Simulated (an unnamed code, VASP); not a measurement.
# Two plane-wave programs on La2O3

Contents of INCAR:

```
SYSTEM = La2O3
ALGO     = Normal         ! electronic algorithm
EDIFF    = 1E-7           ! SCF threshold, eV
ENCUT    = 520            ! plane-wave cutoff, eV
GGA      = PE             ! functional
ISIF     = 2              ! what is computed and relaxed
ISMEAR   = 0              ! smearing method
LASPH    = .True.         ! aspherical terms in the spheres
LCHARG   = .False.        ! write CHGCAR
LREAL    = .False.        ! projectors in reciprocal space
LWAVE    = .False.        ! write WAVECAR
NBANDS   = 28             ! bands
NELM     = 60             ! most SCF steps
PREC     = Accurate       ! precision mode
SIGMA    = 0.01           ! smearing width, eV
```

Contents of KPOINTS:

```
k-points
0
Gamma
  6 6 4
  0 0 0
```

POSCAR

```
La2O3
1.0
    3.9403183544      0.0000000000      0.0000000000
   -1.9701591772      3.4124157939      0.0000000000
    0.0000000000      0.0000000000      6.1888353370
La O
2 3
Direct
    0.3333333333      0.6666666667      0.2473923120
    0.6666666667      0.3333333333      0.7526076880
    0.0000000000      0.0000000000      0.0000000000
    0.3333333333      0.6666666667      0.6452844952
    0.6666666667      0.3333333333      0.3547155048
```

Input for the unnamed code:

```yaml
crystal:
  lattice:
    - [3.9403183544, 0.0, 0.0]
    - [-1.9701591772, 3.4124157939, 0.0]
    - [0.0, 0.0, 6.188835337]
  atoms:
    - { symbol: La, position: [0.3333333333, 0.6666666667, 0.247392312] }
    - { symbol: La, position: [0.6666666667, 0.3333333333, 0.752607688] }
    - { symbol: O, position: [0.0, 0.0, 0.0] }
    - { symbol: O, position: [0.3333333333, 0.6666666667, 0.6452844952] }
    - { symbol: O, position: [0.6666666667, 0.3333333333, 0.3547155048] }
kpoints:
  mp_grid: { grid: [6, 6, 4] }
hamiltonian:
  xc: pbe
scf:
  occupations: { method: fixed }
  n_extra_bands: 5
output:
  forces: true
  stress: true
  eigenvalues: true
```

Alike in both runs: task single point; functional PBE; k mesh 6 × 6 × 4; no spin polarisation.

|  | VASP | unnamed code |
| --- | --- | --- |
| version | VASP 6.6.1 | unnamed code |
| potentials or method | VASP PAW PBE potentials, release 64 (La, O) | plane waves, PAW |
| plane-wave cutoff (eV) | 520 | 420 |
| occupations | gaussian, width 0.01 eV | fixed |
| valence electrons in the cell | 40 | 40 |

|  | VASP | unnamed code | unnamed code less VASP |
| --- | --- | --- | --- |
| gap on the k mesh at the Fermi level (eV) | 3.85 | 3.83 | -0.017 |
| pressure (GPa) | -0.3 | 0.0 | +0.29 |
| rms of the force components (eV/Å) | 0.005 | 0.000 | -0.0047 |

Atom by atom the forces differ by 0.005 eV/Å (rms over components).

Neither program's run includes spin-orbit coupling.

How long it took:

|  | unnamed code | VASP |
| --- | --- | --- |
| wall time | 1.6 s | not given |
| run on | 2 threads | 1 core |
| processor | Arm Neoverse V2 | Intel Xeon Platinum 8488C (Sapphire Rapids) |
| launch command | `dft run input.yaml --threads 2 --pin off --max-ram 3686MiB --backend cpu --events-out ev --progress --plain --runs-dir out` | `mpirun -np 1 vasp_std > vasp.out` |

Each time is that of a single run on a host shared with other jobs, which can slow it. A time includes anything else that the run computed. The unnamed code was a development build. These times show the scale of the cost.
